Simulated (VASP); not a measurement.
Wanted: the native input for a VASP 6.6.1 run.

```yaml
Task: single point
Functional: PBE
Potentials_or_basis: VASP PAW PBE potentials, release 64 (Be, Ir)
Cutoff: 600 eV
k_mesh: 6 × 6 × 4
Occupations: gaussian, width 0.1 eV
Spin: collinear spin
Starting_moments: "[0.0, 0.0, 1.0] μB"
Dipole_correction: no
Further_INCAR_settings: ALGO = Normal; EDIFF = 1e-06; NBANDS = 18
```

The structure of Be2Ir lies in POSCAR:

```
Be2Ir
1.0
    2.7211917886      0.0000000000      0.0000000000
   -1.3605958943      2.3566212175      0.0000000000
    0.0000000000      0.0000000000      5.3998673763
Be Ir
2 1
Direct
    0.3333333333      0.6666666667      0.3247512805
    0.6666666667      0.3333333333      0.6752487195
    0.0000000000      0.0000000000      0.0000000000
```

The cell was generated, and may not be a known phase.

The input as run:

INCAR

```
SYSTEM = Be2Ir
PREC = Accurate
ENCUT = 600
EDIFF = 1E-6
ISMEAR = 0
SIGMA = 0.1
LREAL = .FALSE.
LASPH = .TRUE.
NELM = 200
ALGO = Normal
ISIF = 2
LWAVE = .FALSE.
LCHARG = .FALSE.
ISPIN = 2
MAGMOM = 0 0 1
LORBIT = 11
LMAXMIX = 4
GGA = PE
NBANDS = 18
GGA_COMPAT = .FALSE.
```

KPOINTS

```
regular mesh
0
G
  6 6 4
  0 0 0
```

Potentials or basis: VASP PAW PBE potentials, release 64 (Be, Ir).

The run is started by

```console
$ cat potpaw_PBE.64/Be/POTCAR potpaw_PBE.64/Ir/POTCAR > POTCAR
$ mpirun -np 1 vasp_std > vasp.out
```

Results of the run:

The pressure is 0.5 GPa, the largest force is 0.009 eV/Å and the net moment is 0.00 μB per cell. The valence electrons inside the program's atomic spheres are Be 0.97; Ir 8.63.

Caveat: the k points lie up to 0.44 Å⁻¹ apart.

Wall time 33 s on 1 thread of Intel Xeon 8481C, with other jobs on the host, peak memory 0.21 GiB.
